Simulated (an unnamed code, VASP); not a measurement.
## One calculation of AlGa3N4, two programs

The input POSCAR:

```
AlGa3N4
1.0
    4.3983642784      0.0000000000      0.0000000000
    0.0000000000      4.3983642784      0.0000000000
    0.0000000000      0.0000000000      4.5353045008
Al Ga N
1 3 4
Direct
    0.0000000000      0.0000000000      0.0000000000
    0.5000000000      0.5000000000      0.0000000000
    0.5000000000      0.0000000000      0.5000000000
    0.0000000000      0.5000000000      0.5000000000
    0.7554792181      0.7554792181      0.2448487803
    0.7554792181      0.2445207819      0.7551512197
    0.2445207819      0.7554792181      0.7551512197
    0.2445207819      0.2445207819      0.2448487803
```

Contents of INCAR.step1:

```
SYSTEM = AlGa3N4
ALGO = Normal ; EDIFF = 1E-4
ENCUT = 520 ; GGA = PE
ISMEAR = 0 ; LASPH = .True.
LCHARG = .False. ; LREAL = .False.
LWAVE = .True. ; NBANDS = 41
NELM = 60 ; PREC = Accurate
SIGMA = 0.02
```

Contents of INCAR.step2:

```
SYSTEM = AlGa3N4
ALGO = Normal ; EDIFF = 1E-6
ENCUT = 520 ; ISIF = 2
ISMEAR = 0 ; ISTART = 1
LASPH = .True. ; LCHARG = .True.
LELF = .True. ; LMIXTAU = .True.
LREAL = .False. ; LVHAR = .True.
LWAVE = .False. ; METAGGA = R2SCAN
NBANDS = 41 ; NELM = 60
PREC = Accurate ; SIGMA = 0.02
```

The input KPOINTS:

```
k-points
0
Gamma
  6 6 6
  0 0 0
```

Input for the unnamed code:

```yaml
crystal:
  lattice:
    - [4.3983642784, 0.0, 0.0]
    - [0.0, 4.3983642784, 0.0]
    - [0.0, 0.0, 4.5353045008]
  atoms:
    - { symbol: Al, position: [0.0, 0.0, 0.0] }
    - { symbol: Ga, position: [0.5, 0.5, 0.0] }
    - { symbol: Ga, position: [0.5, 0.0, 0.5] }
    - { symbol: Ga, position: [0.0, 0.5, 0.5] }
    - { symbol: "N", position: [0.7554792181, 0.7554792181, 0.2448487803] }
    - { symbol: "N", position: [0.7554792181, 0.2445207819, 0.7551512197] }
    - { symbol: "N", position: [0.2445207819, 0.7554792181, 0.7551512197] }
    - { symbol: "N", position: [0.2445207819, 0.2445207819, 0.2448487803] }
basis:
  ecutwfc: 500
kpoints:
  mp_grid: { grid: [6, 6, 6] }
  band_path: { path: [VBM, CBM], npoints: 2 }
hamiltonian:
  xc: r2scan
scf:
  occupations: { method: gaussian, width: 0.02 }
output:
  forces: true
  stress: true
  eigenvalues: true
checkpoint:
  read: start.run
  write: ck
  compress: false
  write_wavefunctions: false
  write_every: 100000
```

Alike in both runs: task single point; functional r2SCAN; k mesh 6 × 6 × 6; occupations gaussian, width 0.02 eV; no spin polarisation.

|  | VASP | unnamed code |
| --- | --- | --- |
| version | VASP 6.6.1 | unnamed code |
| potentials or method | VASP PAW PBE potentials, release 64 (Al, Ga_d, N) | scalar-relativistic, plane waves, PAW |
| plane-wave cutoff (eV) | 520 | 500 |
| valence electrons in the cell | 62 | 62 |

|  | VASP | unnamed code | unnamed code less VASP |
| --- | --- | --- | --- |
| gap on the k mesh at the Fermi level (eV) | 2.87 | 2.87 | 0.000 |
| least direct gap on the mesh (eV) | 2.87 | 2.87 | 0.000 |
| pressure (GPa) | 3.7 | 3.0 | -0.76 |
| traceless stress, the component that is largest in VASP (GPa) | -2.99 | -2.96 | +0.029 |
| rms of the force components (eV/Å) | 0.033 | 0.001 | -0.0327 |

VASP's potentials were made for PBE, not for r2SCAN. Atom by atom the forces differ by 0.034 eV/Å (rms over components).

Time and hardware:

|  | unnamed code | VASP |
| --- | --- | --- |
| wall time | 54 s | not given |
| run on | 2 threads | 1 core |
| processor | Intel Xeon at 2.5 GHz (Skylake/Cascade Lake) | AMD EPYC 9R45 (Zen 5) |
| launch command | `dft run input.yaml --threads 2 --pin off --max-ram 5120MiB --backend cpu --events-out ev --progress --plain --runs-dir out` | `mpirun -np 1 vasp_std > vasp.out` |

Each time is that of a single run on a shared host, so it is rough. A run may also have computed things that aren't shown. The unnamed code was a development build. These times show the scale of the cost.
